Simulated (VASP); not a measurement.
# MgS (Immm) in VASP: notebook

The runs below take MgS through single point, relaxation of the atoms, with PBE.

Program: VASP 6.6.1. These are calculated values, not measurements. Logs are shortened: lines on timing, memory, paths and dates and some standing lists are left out, and cuts for length are marked.

## (1) The cell of the first run

Symmetry: Immm, No. 71, orthorhombic system. The conventional cell has a = 3.689 Å, b = 3.735 Å, c = 5.217 Å, α = 90.00°, β = 90.00°, γ = 90.00°. Within 3.4 Å of Mg (site symmetry mmm) lie 6 S at 2.61 to 2.62 Å. Within 3.4 Å of S (site symmetry mmm) lie 6 Mg at 2.61 to 2.62 Å.

## (2) Single point, PBE (strained cell)

INCAR

```
PREC     = Accurate       # precision mode
ENCUT    = 600            # plane-wave cutoff, eV
EDIFF    = 1E-6           # SCF threshold, eV
ISMEAR   = 0              # smearing method
SIGMA    = 0.02           # smearing width, eV
LREAL    = F              # projectors in reciprocal space
LASPH    = T              # aspherical terms in the spheres
NELM     = 120            # most SCF steps
ALGO     = Normal         # electronic algorithm
ISIF     = 2              # what is computed and relaxed
LWAVE    = F              # write WAVECAR
LCHARG   = F              # write CHGCAR
GGA      = PE             # functional
NBANDS   = 11             # bands
GGA_COMPAT= F
```

KPOINTS

```
regular mesh
0
Gamma
  6 6 6
```

POSCAR

```
MgS
1.0
    0.0163443287      2.6248991821      2.6085548535
    2.6248991821      0.0163443287      2.6085548535
    2.6412435108      2.6412435108      0.0000000000
Mg S
1 1
Direct
    0.0000000000      0.0000000000      0.0000000000
    0.5000000000      0.5000000000      0.5000000000
```

Potentials or basis: VASP PAW PBE potentials, release 64 (Mg, S).

Launch:

```console
$ cat potpaw_PBE.64/Mg/POTCAR potpaw_PBE.64/S/POTCAR > POTCAR
$ mpirun -np 1 vasp_std > vasp.out
```

OUTCAR:

```text
PREC = Accurate
   ENCUT = 600
   EDIFF = 1E-6
   ISMEAR = 0
   LREAL = F
   LASPH = T
   NELM = 120
   ISIF = 2
   GGA = PE

 ion  position               nearest neighbor table
   1  0.000  0.000  0.000-   2 2.61   2 2.61   2 2.62   2 2.62   2 2.62   2 2.62
   2  0.500  0.500  0.500-   1 2.61   1 2.61   1 2.62   1 2.62   1 2.62   1 2.62

  LATTYP: Found a body centered orthorhombic cell.
 ALAT       =     3.6890536519
 B/A-ratio  =     1.0125313284
 C/A-ratio  =     1.4142135624

  Lattice vectors:

 A1 = (   2.6248991821,   0.0163443287,  -2.6085548535)
 A2 = (  -2.6248991821,  -0.0163443287,  -2.6085548535)
 A3 = (   0.0163443287,   2.6248991821,   2.6085548535)

Analysis of symmetry for initial positions (statically):
=====================================================================
 Subroutine PRICEL returns:
 Original cell was already a primitive cell.

 Routine SETGRP: Setting up the symmetry group for a
 body centered orthorhombic supercell.

 Subroutine GETGRP returns: Found  8 space group operations
 (whereof  8 operations were pure point group operations)
 out of a pool of  8 trial point group operations.

The static configuration has the point symmetry D_2h.

Analysis of symmetry for dynamics (positions and initial velocities):
=====================================================================
 Subroutine PRICEL returns:
 Original cell was already a primitive cell.

 Routine SETGRP: Setting up the symmetry group for a
 body centered orthorhombic supercell.

 Subroutine GETGRP returns: Found  8 space group operations
 (whereof  8 operations were pure point group operations)
 out of a pool of  8 trial point group operations.

The dynamic configuration has the point symmetry D_2h.

 Subroutine INISYM returns: Found  8 space group operations
 (whereof  8 operations are pure point group operations),
 and found     1 'primitive' translations

----------------------------------------------------------------------------------------

                                     Primitive cell

  volume of cell :      35.9450

  direct lattice vectors                    reciprocal lattice vectors
     0.016344329  2.624899182  2.608554853    -0.191677012  0.191677012  0.191677012
     2.624899182  0.016344329  2.608554853     0.191677012 -0.191677012  0.191677012
     2.641243511  2.641243511  0.000000000     0.189304772  0.189304772 -0.191677012

  length of vectors
     3.700664978  3.700664978  3.735282395     0.331994323  0.331994323  0.329260794

  position of ions in fractional coordinates (direct lattice)
     0.000000000  0.000000000  0.000000000
     0.500000000  0.500000000  0.500000000

  ion indices of the primitive-cell ions
   primitive index   ion index
                 1           1
                 2           2

----------------------------------------------------------------------------------------

 KPOINTS: regular mesh

Automatic generation of k-mesh.
 Grid dimensions read from file:
 generate k-points for:    6    6    6

 Generating k-lattice:

  Cartesian coordinates                     Fractional coordinates (reciprocal lattice)
    -0.031946169  0.031946169  0.031946169     0.166666667  0.000000000  0.000000000
     0.031946169 -0.031946169  0.031946169     0.000000000  0.166666667  0.000000000
     0.031550795  0.031550795 -0.031946169     0.000000000  0.000000000  0.166666667

  Length of vectors
     0.055332387  0.055332387  0.054876799

  Shift w.r.t. Gamma in fractional coordinates (k-lattice)
     0.000000000  0.000000000  0.000000000

 Subroutine IBZKPT returns following result:
 ===========================================

 Found     46 irreducible k-points:

 Following reciprocal coordinates:
            Coordinates               Weight
  0.000000  0.000000  0.000000      1.000000
  0.166667  0.000000  0.000000      4.000000
  0.333333  0.000000  0.000000      4.000000
  0.500000 -0.000000  0.000000      2.000000
  0.166667  0.166667  0.000000      2.000000
  0.333333  0.166667  0.000000      4.000000
[... 16 lines left out ...]
 -0.166667  0.333333  0.166667      4.000000
  0.500000  0.500000  0.166667      4.000000
 [... further k-points ...]
   k-points           NKPTS =     46   k-points in BZ     NKDIM =     46   number of bands    NBANDS=     11
   number of dos      NEDOS =    301   number of ions     NIONS =      2
   total plane-waves  NPLWV =  27000
   dimension x,y,z NGX =    30 NGY =   30 NGZ =   30
   dimension x,y,z NGXF=    60 NGYF=   60 NGZF=   60
   ions per type =               1   1
   NGX,Y,Z   is equivalent  to a cutoff of  13.48, 13.48, 13.35 a.u.
   NGXF,Y,Z  is equivalent  to a cutoff of  26.95, 26.95, 26.70 a.u.
 SYSTEM =  unknown system
   PREC   = accura    normal or accurate (medium, high low for compatibility)
   ISTART =      0    job   : 0-new  1-cont  2-samecut
   ICHARG =      2    charge: 1-file 2-atom 10-const
   ISPIN  =      1    spin polarized calculation?
   LNONCOLLINEAR =      F non collinear calculations
   LSORBIT =      F    spin-orbit coupling
   LASPH  =      T    aspherical Exc in radial PAW
   ENCUT  =  600.0 eV  44.10 Ry    6.64 a.u.   7.39  7.39  7.46*2*pi/ulx,y,z
   NELM   =    120;   NELMIN=  2; NELMDL= -5     # of ELM steps
   EDIFF  = 0.1E-05   stopping-criterion for ELM
   LREAL  =      F    real-space projection
   EDIFFG = 0.1E-04   stopping-criterion for IOM
   NSW    =      0    number of steps for IOM
   IBRION =     -1    ionic relax: 0-MD 1-quasi-New 2-CG
   NFREE  =      0    steps in history (QN), initial steepest desc. (CG)
   ISIF   =      2    stress and relaxation
   ISYM   =      2    0-nonsym 1-usesym 2-fastsym
   POTIM  = 0.5000    time-step for ionic-motion
   TEBEG  =    0.0;   TEEND  =   0.0 temperature during run
   PSTRESS=    0.0 pullay stress
   NELECT =       8.0000    total number of electrons
   NUPDOWN=      -1.0000    fix difference up-down
   EMIN   =  10.00;   EMAX   =-10.00  energy-range for DOS
   EFERMI =   0.00;   METHOD = LEGACY
   ISMEAR =     0;   SIGMA  =   0.02  broadening in eV -4-tet -1-fermi 0-gaus
   EFERMI_NEDOS =   21; number of points for ismear=-14 and -15
   IALGO  =     38    algorithm
   IMIX   =      4    mixing-type and parameters
     AMIX     =   0.40;   BMIX     =  1.00
     AMIX_MAG =   1.60;   BMIX_MAG =  1.00
  volume/ion in A,a.u.               =      17.97       121.28
  Fermi-wavevector in a.u.,A,eV,Ry     =   0.992107  1.874811 13.391903  0.984277
  Thomas-Fermi vector in A             =   2.123896
   LORBIT       =      0    0 simple, 1 ext, 2 COOP (PROOUT), +10 PAW based schemes
   GGA     = PE    functional components
   LHFCALC =     F    Hartree Fock is set to
   AEXX    =    0.0000 exact exchange contribution
   IVDW    =     0    specifies the selected vdW correction
   LEPSILON=     F    determine dielectric tensor
   LRPA    =     F    only Hartree local field effects (RPA)
 non-spin polarized calculation
 Gauss-broadening in eV      SIGMA  =   0.02
  energy-cutoff  :      600.00
  volume of cell :       35.94
 maximum number of plane-waves:      1243
 NGX is ok and might be reduce to    30

 number of electron       7.9999999 magnetization

 Free energy of the ion-electron system (eV)
  ---------------------------------------------------
  ext. energy  EPLUGINS =         0.00000000
  ---------------------------------------------------
  free energy    TOTEN  =        -8.49900255 eV

  energy without entropy =       -8.49900255  energy(sigma->0) =       -8.49900255

 E-fermi :   3.6932     XC(G=0):  -9.6037

 val. band max:        3.6116577980   @ k =   0.0000   0.0000   0.0000
 cond. band min:       6.2502880940   @ k =   0.5000   0.5000   0.0000
 fundamental gap:      2.6386302960
 Fermi energy:         3.6932116196

 k-point     1 :       0.0000    0.0000    0.0000
  band No.  band energies     occupation
      1      -9.0048      2.00000
      2       3.5028      2.00000
      3       3.5286      2.00000
      4       3.6117      2.00000
      5       7.0952      0.00000
      6      11.3895      0.00000
      7      11.5578      0.00000
      8      11.5948      0.00000
      9      13.8318      0.00000
     10      13.9138      0.00000
     11      16.0295      0.00000

 k-point     2 :       0.1667    0.0000    0.0000
  band No.  band energies     occupation
      1      -8.7470      2.00000
      2       1.9759      2.00000
      3       3.3367      2.00000
      4       3.3936      2.00000
      5       8.2024      0.00000
      6      11.2189      0.00000
      7      11.6423      0.00000
      8      11.8053      0.00000
      9      13.0825      0.00000
     10      13.2051      0.00000
     11      15.8019      0.00000

 k-point     3 :       0.3333    0.0000    0.0000
  band No.  band energies     occupation
      1      -8.1275      2.00000
      2      -0.1897      2.00000
      3       3.0494      2.00000
      4       3.1097      2.00000
      5       8.2446      0.00000
      6      10.7478      0.00000
      7      10.8913      0.00000
      8      12.7364      0.00000
      9      14.9363      0.00000
     10      14.9568      0.00000
     11      15.0879      0.00000
[... 267 lines left out ...]
 k-point    23 :      -0.1667    0.3333    0.1667
  band No.  band energies     occupation
      1      -7.7136      2.00000
      2      -0.0409      2.00000
      3       1.4245      2.00000
      4       2.3323      2.00000
      5       8.7259      0.00000
      6      10.1489      0.00000
      7      10.6710      0.00000
      8      13.2413      0.00000
      9      15.0005      0.00000
     10      18.3522      0.00000
     11      18.7994      0.00000

 k-point    24 :       0.5000    0.5000    0.1667
  band No.  band energies     occupation
      1      -7.4921      2.00000
      2      -0.2816      2.00000
      3       1.2452      2.00000
      4       2.1898      2.00000
      5       7.2256      0.00000
      6       9.1100      0.00000
      7      13.4586      0.00000
      8      13.7747      0.00000
      9      16.1623      0.00000
     10      18.1781      0.00000
     11      19.3946      0.00000

 [... further k-points ...]

------------------------ aborting loop because EDIFF is reached ----------------------------------------

  FORCE on cell =-STRESS in cart. coord.  units (eV):
  Direction    XX          YY          ZZ          XY          YZ          ZX
  --------------------------------------------------------------------------------------
  -------------------------------------------------------------------------------------
  Total       -0.1824383     -0.1824383     -0.0531153     -0.1487996      0.0000000      0.0000000
  in kB       -8.1318269     -8.1318269     -2.3675110     -6.6324482      0.0000000      0.0000000
  external PRESSURE =      -6.2103882 kB  Pullay stress =       0.0000000 kB

 VOLUME and BASIS-vectors are now :
 -----------------------------------------------------------------------------
  energy-cutoff  :      600.00
  volume of cell :       35.94
      direct lattice vectors                 reciprocal lattice vectors
     0.016344329  2.624899182  2.608554853    -0.191677012  0.191677012  0.191677012
     2.624899182  0.016344329  2.608554853     0.191677012 -0.191677012  0.191677012
     2.641243511  2.641243511  0.000000000     0.189304772  0.189304772 -0.191677012

 POSITION                                       TOTAL-FORCE (eV/Angst)
 -----------------------------------------------------------------------------------
      0.00000      0.00000      0.00000         0.000000     -0.000000     -0.000000
      2.64124      2.64124      2.60855        -0.000000      0.000000      0.000000
 -----------------------------------------------------------------------------------
    total drift:                               -0.000000     -0.000000      0.000000

  FREE ENERGIE OF THE ION-ELECTRON SYSTEM (eV)
  ---------------------------------------------------
  free  energy   TOTEN  =        -8.4990025481 eV

  energy  without entropy=       -8.4990025481  energy(sigma->0) =       -8.49900255
```

Run time: 24 s. Hardware: 1 thread of Intel Xeon (Emerald Rapids), shared host; peak memory 0.18 GiB.

What came out:

| Item | Value |
| --- | --- |
| Free energy | -8.4990 eV |
| Pressure | -0.6 GPa |
| Band gap on the k mesh | 2.64 eV (least direct gap 3.48 eV) |

Stress tensor (GPa, compression positive):
```
-0.81 -0.66  0.00
-0.66 -0.81  0.00
 0.00  0.00 -0.24
```

Levels at points of the mesh, in eV from the valence-band top:
```tsv
k point	band 1	band 2	band 3	band 4	band 5	band 6	band 7	band 8	band 9
(0.00, 0.00, 0.00)	-12.62	-0.11	-0.08	0.00	3.48	7.78	7.95	7.98	10.22
(0.50, 0.00, 0.00)	-11.35	-4.77	-0.69	-0.63	4.41	6.70	6.84	9.81	11.99
(0.50, 0.50, 0.00)	-10.99	-4.15	-1.80	-1.64	2.64	4.38	11.78	12.71	13.05
(0.00, 0.00, 0.50)	-11.38	-4.81	-0.62	-0.59	4.50	6.86	6.87	9.83	11.96
(0.50, 0.00, 0.50)	-11.01	-4.15	-1.72	-1.67	2.68	4.40	11.70	12.68	13.04
```

Caveat: the cell differs from its parent crystal (strained cell).

## (3) Relaxation of the atoms, PBE (strained cell)

INCAR

```
SYSTEM = MgS
  PREC = Accurate
  ENCUT = 520
  EDIFF = 1E-7
  ISMEAR = 0
  SIGMA = 0.02
  LREAL = .FALSE.
  LASPH = .TRUE.
  NELM = 120
  ALGO = Normal
  ISIF = 2
  LWAVE = .FALSE.
  LCHARG = .FALSE.
  GGA = PE
  IBRION = 2
  NSW = 60
  EDIFFG = -0.002
  GGA_COMPAT = .FALSE.
  NELMIN = 4
```

KPOINTS

```
regular mesh
0
G
  6 6 6
  0 0 0
```

POSCAR is that of step 2.

Potentials or basis: VASP PAW PBE potentials, release 64 (Mg, S).

Launch:

```console
$ cat potpaw_PBE.64/Mg/POTCAR potpaw_PBE.64/S/POTCAR > POTCAR
$ mpirun -np 1 vasp_std > vasp.out
```

It took 14 s on 1 thread of Intel Xeon 8481C, shared host; peak memory 0.16 GiB.

It converged, with:

| Item | Value |
| --- | --- |
| Free energy | -8.4987 eV |
| Pressure after relaxing | -0.6 GPa |
| Band gap on the k mesh | 2.64 eV (least direct gap 3.48 eV) |

Stress tensor (GPa, compression positive):
```
-0.83 -0.66  0.00
-0.66 -0.83  0.00
 0.00  0.00 -0.26
```

Final structure:
```cif
data_structure
_symmetry_space_group_name_H-M 'P 1'
_symmetry_Int_Tables_number 1
_cell_length_a 3.7007
_cell_length_b 3.7007
_cell_length_c 3.7353
_cell_angle_alpha 59.690
_cell_angle_beta 59.690
_cell_angle_gamma 59.793
_cell_volume 35.94
loop_
_atom_site_label
_atom_site_type_symbol
_atom_site_fract_x
_atom_site_fract_y
_atom_site_fract_z
_atom_site_occupancy
Mg1 Mg 0.00000 0.00000 0.00000 1
S1 S 0.50000 0.50000 0.50000 1
```

Levels at points of the mesh, in eV from the valence-band top:
```csv
k point,band 1,band 2,band 3,band 4,band 5,band 6,band 7,band 8
"(0.00, 0.00, 0.00)",-12.62,-0.11,-0.08,0.00,3.48,7.78,7.95,7.98
"(0.50, 0.00, 0.00)",-11.35,-4.77,-0.69,-0.63,4.41,6.70,6.84,9.81
"(0.50, 0.50, 0.00)",-10.99,-4.15,-1.80,-1.64,2.64,4.38,11.78,12.71
"(0.00, 0.00, 0.50)",-11.38,-4.81,-0.62,-0.59,4.50,6.86,6.87,9.83
"(0.50, 0.00, 0.50)",-11.01,-4.15,-1.72,-1.67,2.68,4.40,11.70,12.68
```

Caveat: the cell differs from its parent crystal (strained cell). A k mesh can miss the band edges.

(Part 1 of 2 ends here.)
